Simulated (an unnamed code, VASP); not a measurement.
## CsPbBr3 in VASP and in the unnamed code

The input INCAR:

```
PREC     = Accurate       # precision mode
ENCUT    = 520            # plane-wave cutoff, eV
EDIFF    = 1E-7           # SCF threshold, eV
ISMEAR   = 0              # smearing method
SIGMA    = 0.05           # smearing width, eV
LREAL    = False          # projectors in reciprocal space
LASPH    = True           # aspherical terms in the spheres
NELM     = 100            # most SCF steps
ALGO     = Normal         # electronic algorithm
ISIF     = 2              # what is computed and relaxed
LWAVE    = False          # write WAVECAR
LCHARG   = True           # write CHGCAR
GGA      = PS             # functional
LELF     = True           # ELF
LVHAR    = True         
NBANDS   = 30             # bands
```

Contents of KPOINTS:

```
Automatic mesh
0
Gamma
  6 6 6
```

POSCAR

```
CsPbBr3
1.0
    5.8700000000      0.0000000000      0.0000000000
    0.0000000000      6.1781750000      0.0000000000
    0.0000000000      0.0000000000      5.8700000000
Cs Pb Br
1 1 3
Direct
    0.0000000000      0.0000000000      0.0000000000
    0.5000000000      0.5000000000      0.5000000000
    0.0000000000      0.5000000000      0.5000000000
    0.5000000000      0.0000000000      0.5000000000
    0.5000000000      0.5000000000      0.0000000000
```

Input for the unnamed code:

```yaml
crystal:
  lattice:
    - [5.87, 0.0, 0.0]
    - [0.0, 6.178175, 0.0]
    - [0.0, 0.0, 5.87]
  atoms:
    - { symbol: Cs, position: [0.0, 0.0, 0.0] }
    - { symbol: Pb, position: [0.5, 0.5, 0.5] }
    - { symbol: Br, position: [0.0, 0.5, 0.5] }
    - { symbol: Br, position: [0.5, 0.0, 0.5] }
    - { symbol: Br, position: [0.5, 0.5, 0.0] }
basis:
  ecutwfc: 420
kpoints:
  mp_grid: { grid: [6, 6, 6] }
hamiltonian:
  xc: pbesol
scf:
  occupations: { method: gaussian, width: 0.05 }
output:
  forces: true
  stress: true
  eigenvalues: true
```

Change from the starting cell: strain +0.0525 x Voigt [0, 1, 0, 0, 0, 0], atoms carried along.

Alike in both runs: task single point; functional PBEsol; k mesh 6 × 6 × 6; occupations gaussian, width 0.05 eV; no spin polarisation.

|  | VASP | unnamed code |
| --- | --- | --- |
| version | VASP 6.6.1 | unnamed code |
| potentials or method | VASP PAW PBE potentials, release 64 (Cs_sv, Pb_d, Br) | scalar-relativistic, plane waves, PAW |
| plane-wave cutoff (eV) | 520 | 420 |
| valence electrons in the cell | 44 | 44 |

|  | VASP | unnamed code | unnamed code less VASP |
| --- | --- | --- | --- |
| gap on the k mesh at the Fermi level (eV) | 1.39 | 1.39 | -0.001 |
| least direct gap on the mesh (eV) | 1.39 | 1.39 | -0.001 |
| pressure (GPa) | -0.8 | -0.8 | 0.00 |
| traceless stress, the component that is largest in VASP (GPa) | -1.13 | -1.12 | +0.004 |

VASP's potentials were made for PBE, not for PBEsol. With one functional, cell and mesh, what is left measures potentials, basis and numerics.

Neither program's run includes spin-orbit coupling.

Cost of the runs:

- unnamed code: 9.5 s of wall time on 1 thread of an Arm Neoverse V2, started by `dft run input.yaml --threads 1 --pin off --max-ram 2560MiB --backend cpu --events-out ev --progress --plain --runs-dir out`.

Each time is that of a single run on a host shared with other jobs, which can slow it. A time includes anything else that the run computed. The unnamed code was a development build. These times show the scale of the cost.
